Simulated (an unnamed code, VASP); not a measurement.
**Two plane-wave programs on ZrSi2**

```xyz
6
Lattice="1.8373 -7.2846 0.0000 1.8373 7.2846 0.0000 0.0000 0.0000 3.6567" Properties=species:S:1:pos:R:3 pbc="T T T"
Zr    1.8373   -5.7587    0.9142
Zr    1.8373    5.7587    2.7425
Si    1.8373    0.7859    2.7425
Si    1.8373   -0.7859    0.9142
Si    1.8373    3.6388    0.9142
Si    1.8373   -3.6388    2.7425
```

Alike in both runs: functional PBEsol; k mesh 10 × 10 × 10; occupations gaussian, width 0.1 eV; no spin polarisation.

The unnamed code relaxed the structure, and its values are those at the end. VASP's run is a single point on that final structure, the one shown.

|  | VASP | unnamed code |
| --- | --- | --- |
| version | VASP 6.6.1 | unnamed code |
| potentials or method | VASP PAW PBE potentials, release 64 (Zr_sv, Si) | scalar-relativistic, plane waves, PAW |
| plane-wave cutoff (eV) | 500 | 420 |
| valence electrons in the cell | 40 | 40 |

```tsv
	VASP	unnamed code	unnamed code less VASP
gap on the k mesh at the Fermi level (eV)	none	none	-
pressure (GPa)	0.2	0.0	-0.15
```

VASP's potentials were made for PBE, not for PBEsol, and the unnamed code warns of the same on its side. A gap of «none» marks a metal or a gap that the smearing closes. With one functional, cell and mesh, what is left measures potentials, basis and numerics.

Run times:

|  | unnamed code | VASP |
| --- | --- | --- |
| wall time | 54 s | not given |
| run on | 4 threads | 1 core |
| processor | AMD EPYC 7R43 (Zen 3) | virtual AMD Turin |
| launch command | `dft run input.yaml --threads 4 --pin off --max-ram 10240MiB --backend cpu --events-out ev --progress --plain --runs-dir out` | `mpirun -np 1 vasp_std > vasp.out` |

Each run was timed once on a host shared with other jobs, which can slow it. The unnamed code's time covers its whole relaxation, of 7 steps. The unnamed code was a development build.
